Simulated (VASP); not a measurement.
# NdZrS2 (P6_3mc) in VASP: single point with PBE

Aim: the single point of NdZrS2 with PBE.

Everything below comes from runs of VASP 6.6.1. Logs are shortened: lines on timing, memory, paths and dates and some standing lists are left out, and cuts for length are marked.

## 1. The cell of the first run

It takes space group P6_3mc (No. 186, hexagonal). The conventional cell has a = 3.751 Å, b = 3.751 Å, c = 15.466 Å, α = 90.00°, β = 90.00°, γ = 120.00°. Nd (site symmetry 3m) has 6 S at 2.75 to 2.98 Å and 1 Zr at 3.57 Å within 3.6 Å. Within 3.2 Å of Zr (site symmetry 3m) lie 4 S at 2.46 to 2.65 Å. Within 3.5 Å of S (site symmetry 3m) lie 3 Zr at 2.65 Å and 3 Nd at 2.98 Å. S (site symmetry 3m) has 1 Zr at 2.46 Å and 3 Nd at 2.75 Å within 3.2 Å.

The cell was generated, and may not be a known phase.

## 2. Single point, PBE

File INCAR:

```
ALGO     = Normal         # electronic algorithm
EDIFF    = 1E-6           # SCF threshold, eV
ENCUT    = 500            # plane-wave cutoff, eV
GGA      = PE             # functional
GGA_COMPAT= F            
ISIF     = 2              # what is computed and relaxed
ISMEAR   = 0              # smearing method
LASPH    = T              # aspherical terms in the spheres
LCHARG   = F              # write CHGCAR
LMAXMIX  = 6              # l up to which the mixer works
LREAL    = F              # projectors in reciprocal space
LWAVE    = F              # write WAVECAR
NBANDS   = 45             # bands
NELM     = 200            # most SCF steps
PREC     = Accurate       # precision mode
SIGMA    = 0.2            # smearing width, eV
```

File KPOINTS:

```
k-points
0
Gamma
  5 5 2
```

File POSCAR:

```
NdZrS2
1.0
    3.7510071413      0.0000000000      0.0000000000
   -1.8755035707      3.2484674742      0.0000000000
    0.0000000000      0.0000000000     15.4660586165
Nd Zr S
2 2 4
Direct
    0.6666666667      0.3333333333      0.7381274294
    0.3333333333      0.6666666667      0.2381274294
    0.6666666667      0.3333333333      0.9690781580
    0.3333333333      0.6666666667      0.4690781580
    0.6666666667      0.3333333333      0.3707490206
    0.3333333333      0.6666666667      0.6280454220
    0.3333333333      0.6666666667      0.8707490206
    0.6666666667      0.3333333333      0.1280454220
```

Potentials or basis: VASP PAW PBE potentials, release 64 (Nd_3, Zr_sv, S), 4f in core.

Command:

```console
$ cat potpaw_PBE.64/Nd_3/POTCAR potpaw_PBE.64/Zr_sv/POTCAR potpaw_PBE.64/S/POTCAR > POTCAR
$ mpirun -np 1 vasp_std > vasp.out
```

OUTCAR:

```text
EDIFF = 1E-6
   ENCUT = 500
   GGA = PE
   ISIF = 2
   ISMEAR = 0
   LASPH = T
   LREAL = F
   NELM = 200
   PREC = Accurate

 ion  position               nearest neighbor table
   1  0.667  0.333  0.738-   6 2.75   6 2.75   6 2.75   7 2.98   7 2.98   7 2.98   3 3.57
   2  0.333  0.667  0.238-   8 2.75   8 2.75   8 2.75   5 2.98   5 2.98   5 2.98   4 3.57
   3  0.667  0.333  0.969-   8 2.46   7 2.65   7 2.65   7 2.65   1 3.57
   4  0.333  0.667  0.469-   6 2.46   5 2.65   5 2.65   5 2.65   2 3.57
   5  0.667  0.333  0.371-   4 2.65   4 2.65   4 2.65   2 2.98   2 2.98   2 2.98
   6  0.333  0.667  0.628-   4 2.46   1 2.75   1 2.75   1 2.75
   7  0.333  0.667  0.871-   3 2.65   3 2.65   3 2.65   1 2.98   1 2.98   1 2.98
   8  0.667  0.333  0.128-   3 2.46   2 2.75   2 2.75   2 2.75

  LATTYP: Found a hexagonal cell.
 ALAT       =     3.7510071413
 C/A-ratio  =     4.1231749325

  Lattice vectors:

 A1 = (   3.7510071413,   0.0000000000,   0.0000000000)
 A2 = (  -1.8755035707,   3.2484674742,   0.0000000000)
 A3 = (   0.0000000000,   0.0000000000,  15.4660586165)

Analysis of symmetry for initial positions (statically):
=====================================================================
 Subroutine PRICEL returns:
 Original cell was already a primitive cell.

 Routine SETGRP: Setting up the symmetry group for a
 hexagonal supercell.

 Subroutine GETGRP returns: Found 12 space group operations
 (whereof  6 operations were pure point group operations)
 out of a pool of 24 trial point group operations.

The static configuration has the point symmetry C_3v.
 The point group associated with its full space group is C_6v.

Analysis of symmetry for dynamics (positions and initial velocities):
=====================================================================
 Subroutine PRICEL returns:
 Original cell was already a primitive cell.

 Routine SETGRP: Setting up the symmetry group for a
 hexagonal supercell.

 Subroutine GETGRP returns: Found 12 space group operations
 (whereof  6 operations were pure point group operations)
 out of a pool of 24 trial point group operations.

The dynamic configuration has the point symmetry C_3v.
 The point group associated with its full space group is C_6v.

 Subroutine INISYM returns: Found 12 space group operations
 (whereof  6 operations are pure point group operations),
 and found     1 'primitive' translations

----------------------------------------------------------------------------------------

                                     Primitive cell

  volume of cell :     188.4543

  direct lattice vectors                    reciprocal lattice vectors
     3.751007141  0.000000000  0.000000000     0.266595067  0.153918734  0.000000000
    -1.875503571  3.248467474  0.000000000     0.000000000  0.307837467  0.000000000
     0.000000000  0.000000000 15.466058616     0.000000000  0.000000000  0.064657714

  length of vectors
     3.751007141  3.751007141 15.466058616     0.307837467  0.307837467  0.064657714

  position of ions in fractional coordinates (direct lattice)
     0.666666667  0.333333333  0.738127429
     0.333333333  0.666666667  0.238127429
     0.666666667  0.333333333  0.969078158
     0.333333333  0.666666667  0.469078158
     0.666666667  0.333333333  0.370749021
     0.333333333  0.666666667  0.628045422
     0.333333333  0.666666667  0.870749021
     0.666666667  0.333333333  0.128045422

  ion indices of the primitive-cell ions
   primitive index   ion index
                 1           1
                 2           2
                 3           3
                 4           4
                 5           5
                 6           6
                 7           7
                 8           8

----------------------------------------------------------------------------------------

 KPOINTS: k-points

Automatic generation of k-mesh.
 Grid dimensions read from file:
 generate k-points for:    5    5    2

 Generating k-lattice:

  Cartesian coordinates                     Fractional coordinates (reciprocal lattice)
     0.053319013  0.030783747  0.000000000     0.200000000  0.000000000  0.000000000
     0.000000000  0.061567493  0.000000000     0.000000000  0.200000000  0.000000000
     0.000000000  0.000000000  0.032328857     0.000000000  0.000000000  0.500000000

  Length of vectors
     0.061567493  0.061567493  0.032328857

  Shift w.r.t. Gamma in fractional coordinates (k-lattice)
     0.000000000  0.000000000  0.000000000

 Subroutine IBZKPT returns following result:
 ===========================================

 Found     10 irreducible k-points:

 Following reciprocal coordinates:
            Coordinates               Weight
  0.000000  0.000000  0.000000      1.000000
  0.200000  0.000000  0.000000      6.000000
  0.400000  0.000000  0.000000      6.000000
  0.200000  0.200000  0.000000      6.000000
  0.400000  0.200000  0.000000      6.000000
  0.000000  0.000000  0.500000      1.000000
  0.200000  0.000000  0.500000      6.000000
  0.400000  0.000000  0.500000      6.000000
  0.200000  0.200000  0.500000      6.000000
  0.400000  0.200000  0.500000      6.000000
   k-points           NKPTS =     10   k-points in BZ     NKDIM =     10   number of bands    NBANDS=     45
   number of dos      NEDOS =    301   number of ions     NIONS =      8
   total plane-waves  NPLWV =  94080
   dimension x,y,z NGX =    28 NGY =   28 NGZ =  120
   dimension x,y,z NGXF=    56 NGYF=   56 NGZF=  240
   ions per type =               2   2   4
   NGX,Y,Z   is equivalent  to a cutoff of  12.41, 12.41, 12.90 a.u.
   NGXF,Y,Z  is equivalent  to a cutoff of  24.82, 24.82, 25.80 a.u.
 SYSTEM =  unknown system
   PREC   = accura    normal or accurate (medium, high low for compatibility)
   ISTART =      0    job   : 0-new  1-cont  2-samecut
   ICHARG =      2    charge: 1-file 2-atom 10-const
   ISPIN  =      1    spin polarized calculation?
   LNONCOLLINEAR =      F non collinear calculations
   LSORBIT =      F    spin-orbit coupling
   LASPH  =      T    aspherical Exc in radial PAW
   ENCUT  =  500.0 eV  36.75 Ry    6.06 a.u.   6.84  6.84 28.20*2*pi/ulx,y,z
   NELM   =    200;   NELMIN=  2; NELMDL= -5     # of ELM steps
   EDIFF  = 0.1E-05   stopping-criterion for ELM
   LREAL  =      F    real-space projection
   EDIFFG = 0.1E-04   stopping-criterion for IOM
   NSW    =      0    number of steps for IOM
   IBRION =     -1    ionic relax: 0-MD 1-quasi-New 2-CG
   NFREE  =      0    steps in history (QN), initial steepest desc. (CG)
   ISIF   =      2    stress and relaxation
   ISYM   =      2    0-nonsym 1-usesym 2-fastsym
   POTIM  = 0.5000    time-step for ionic-motion
   TEBEG  =    0.0;   TEEND  =   0.0 temperature during run
   PSTRESS=    0.0 pullay stress
   NELECT =      70.0000    total number of electrons
   NUPDOWN=      -1.0000    fix difference up-down
   EMIN   =  10.00;   EMAX   =-10.00  energy-range for DOS
   EFERMI =   0.00;   METHOD = LEGACY
   ISMEAR =     0;   SIGMA  =   0.20  broadening in eV -4-tet -1-fermi 0-gaus
   EFERMI_NEDOS =   21; number of points for ismear=-14 and -15
   IALGO  =     38    algorithm
   IMIX   =      4    mixing-type and parameters
     AMIX     =   0.40;   BMIX     =  1.00
     AMIX_MAG =   1.60;   BMIX_MAG =  1.00
  volume/ion in A,a.u.               =      23.56       158.97
  Fermi-wavevector in a.u.,A,eV,Ry     =   1.176808  2.223844 18.842386  1.384876
  Thomas-Fermi vector in A             =   2.313165
   LORBIT       =      0    0 simple, 1 ext, 2 COOP (PROOUT), +10 PAW based schemes
   GGA     = PE    functional components
   LHFCALC =     F    Hartree Fock is set to
   AEXX    =    0.0000 exact exchange contribution
   IVDW    =     0    specifies the selected vdW correction
   LEPSILON=     F    determine dielectric tensor
   LRPA    =     F    only Hartree local field effects (RPA)
 non-spin polarized calculation
 Gauss-broadening in eV      SIGMA  =   0.20
  energy-cutoff  :      500.00
  volume of cell :      188.45
 maximum number of plane-waves:      4805
 NGX is ok and might be reduce to    28
   NGX = 13   NGY = 13   NGZ = 57

 number of electron      69.9999997 magnetization

 Free energy of the ion-electron system (eV)
  ---------------------------------------------------
  ext. energy  EPLUGINS =         0.00000000
  ---------------------------------------------------
  free energy    TOTEN  =       -54.02182156 eV

  energy without entropy =      -53.87820518  energy(sigma->0) =      -53.95001337

 E-fermi :   6.1679     XC(G=0): -10.1008

 val. band max:        6.1277468246   @ k =   0.2000   0.0000   0.5000
 cond. band min:       6.2733510521   @ k =   0.2000   0.0000   0.0000
 fundamental gap:      0.1456042275
 Fermi energy:         6.1678563513

 k-point     1 :       0.0000    0.0000    0.0000
  band No.  band energies     occupation
      1     -43.4059      2.00000
      2     -43.4059      2.00000
      3     -31.8622      2.00000
      4     -31.8622      2.00000
      5     -21.5207      2.00000
      6     -21.5198      2.00000
[... 37 lines left out ...]
     44       8.1400      0.00000
     45       8.2285      0.00000

 k-point     2 :       0.2000    0.0000    0.0000
  band No.  band energies     occupation
      1     -43.4015      2.00000
      2     -43.4015      2.00000
      3     -31.8379      2.00000
      4     -31.8378      2.00000
      5     -21.5098      2.00000
      6     -21.5092      2.00000
[... 37 lines left out ...]
     44       8.3711      0.00000
     45       8.7028      0.00000

 k-point     3 :       0.4000    0.0000    0.0000
  band No.  band energies     occupation
      1     -43.3944      2.00000
      2     -43.3944      2.00000
      3     -31.7980      2.00000
      4     -31.7980      2.00000
      5     -21.5127      2.00000
      6     -21.5126      2.00000
[... 325 lines left out ...]
     44       8.6252      0.00000
     45       9.4874      0.00000

 k-point    10 :       0.4000    0.2000    0.5000
  band No.  band energies     occupation
      1     -43.3922      2.00000
      2     -43.3922      2.00000
      3     -31.7857      2.00000
      4     -31.7857      2.00000
      5     -21.5068      2.00000
      6     -21.5068      2.00000
[... 37 lines left out ...]
     44       8.8889      0.00000
     45       9.9827      0.00000

------------------------ aborting loop because EDIFF is reached ----------------------------------------

  FORCE on cell =-STRESS in cart. coord.  units (eV):
  Direction    XX          YY          ZZ          XY          YZ          ZX
  --------------------------------------------------------------------------------------
  -------------------------------------------------------------------------------------
  Total        0.0592723      0.0592723      0.0334035     -0.0000000     -0.0000000      0.0000000
  in kB        0.5039141      0.5039141      0.2839856     -0.0000000     -0.0000000      0.0000000
  external PRESSURE =       0.4306046 kB  Pullay stress =       0.0000000 kB

 VOLUME and BASIS-vectors are now :
 -----------------------------------------------------------------------------
  energy-cutoff  :      500.00
  volume of cell :      188.45
      direct lattice vectors                 reciprocal lattice vectors
     3.751007141  0.000000000  0.000000000     0.266595067  0.153918734  0.000000000
    -1.875503571  3.248467474  0.000000000     0.000000000  0.307837467  0.000000000
     0.000000000  0.000000000 15.466058616     0.000000000  0.000000000  0.064657714

 POSITION                                       TOTAL-FORCE (eV/Angst)
 -----------------------------------------------------------------------------------
      1.87550      1.08282     11.41592         0.000000     -0.000000      0.009743
     -0.00000      2.16564      3.68289        -0.000000      0.000000      0.009743
      1.87550      1.08282     14.98782        -0.000000      0.000000      0.036491
     -0.00000      2.16564      7.25479         0.000000     -0.000000      0.036491
      1.87550      1.08282      5.73403         0.000000     -0.000000     -0.032400
     -0.00000      2.16564      9.71339         0.000000     -0.000000     -0.013834
     -0.00000      2.16564     13.46706        -0.000000      0.000000     -0.032400
      1.87550      1.08282      1.98036        -0.000000     -0.000000     -0.013834
 -----------------------------------------------------------------------------------
    total drift:                               -0.000000      0.000001     -0.000189

  FREE ENERGIE OF THE ION-ELECTRON SYSTEM (eV)
  ---------------------------------------------------
  free  energy   TOTEN  =       -54.0218215641 eV

  energy  without entropy=      -53.8782051755  energy(sigma->0) =      -53.95001337
```

Run time: 69 s. Hardware: 1 thread of Intel Xeon Platinum 8559C (Emerald Rapids), shared host; peak memory 0.32 GiB.

Results:

```
Free energy            : -54.0218 eV
Pressure               : 0.0 GPa
Largest force          : 0.036 eV/Å
Band gap on the k mesh : zero (bands 35 and 36 overlap by 0.73 eV)
```

Forces on the atoms (eV/Å):
```
Nd   0.000  0.000  0.010
Nd   0.000  0.000  0.010
Zr   0.000  0.000  0.036
Zr   0.000  0.000  0.036
S    0.000  0.000 -0.032
S    0.000  0.000 -0.014
S    0.000  0.000 -0.032
S    0.000  0.000 -0.014
```

Caveat: the k points lie up to 0.39 Å⁻¹ apart, too coarse for converged energies and pressures of a metal; spin-orbit coupling is left out, which moves the levels of the heavy elements; the 4f electrons are frozen in the core, so they carry no moment and show no levels; the run has no spin polarisation.

The gap in the log of VASP goes by the Fermi energy; the results here count the filled bands.